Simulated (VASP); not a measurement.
**TiCo2: single point with PBEsol**

TiCo2:

```xyz
6
Lattice="0.0000 3.2766 3.2766 3.2766 0.0000 3.2766 3.2766 3.2766 0.0000" Properties=species:S:1:pos:R:3 pbc="T T T"
Ti    3.2766    3.2766    3.2766
Ti    4.9149    4.9149    4.9149
Co    0.8192    0.8192    0.8192
Co    0.8192    2.4575    2.4575
Co    2.4575    2.4575    0.8192
Co    2.4575    0.8192    2.4575
```

```json
{"Program": "VASP 6.6.1", "Task": "single point", "Functional": "PBEsol", "Potentials or basis": "VASP PAW PBE potentials, release 64 (Ti_sv, Co)", "Cutoff": "520 eV", "k mesh": "10 × 10 × 10", "Occupations": "gaussian, width 0.1 eV", "Spin": "collinear spin, ferrimagnetic start", "Starting moments": "[-0.73, -0.73, 1.71, 1.71, 1.71, 1.71] μB", "Dipole correction": "no", "Further INCAR settings": "ALGO = Normal; EDIFF = 1e-07; NBANDS = 43"}
```

```json
{
 "Pressure": "-0.7 GPa",
 "Band gap on the k mesh": "zero (filled and empty bands overlap)",
 "Net moment": "0.00 μB per cell",
 "Valence electrons inside the program's atomic spheres": "Ti 10.26; Co 8.53"
}
```

Levels at points of the mesh, in eV from the Fermi level:
Spin up:
```tsv
k point	band 27	band 28	band 29	band 30	band 31	band 32	band 33	band 34
(0.00, 0.00, 0.00)	-0.65	-0.65	-0.57	-0.57	-0.57	0.85	0.85	0.85
(0.50, 0.00, 0.00)	-0.63	-0.38	-0.38	0.13	0.13	0.57	0.57	0.85
(0.50, 0.50, 0.00)	-0.58	-0.58	-0.54	-0.54	-0.03	-0.03	0.92	0.92
```
Spin down:
```csv
k point,band 27,band 28,band 29,band 30,band 31,band 32,band 33,band 34
"(0.00, 0.00, 0.00)",-0.65,-0.65,-0.57,-0.57,-0.57,0.85,0.85,0.85
"(0.50, 0.00, 0.00)",-0.63,-0.38,-0.38,0.13,0.13,0.57,0.57,0.85
"(0.50, 0.50, 0.00)",-0.58,-0.58,-0.54,-0.54,-0.03,-0.03,0.92,0.92
```

It took 17 min on 1 thread of AMD EPYC 7R43 64-Core Processor (Zen 3), with other jobs on the host, peak memory 0.34 GiB.

Caveat: the moments typed at the start vanished in this run; the PAW data sets were made with another functional, which shifts forces and pressure a little.
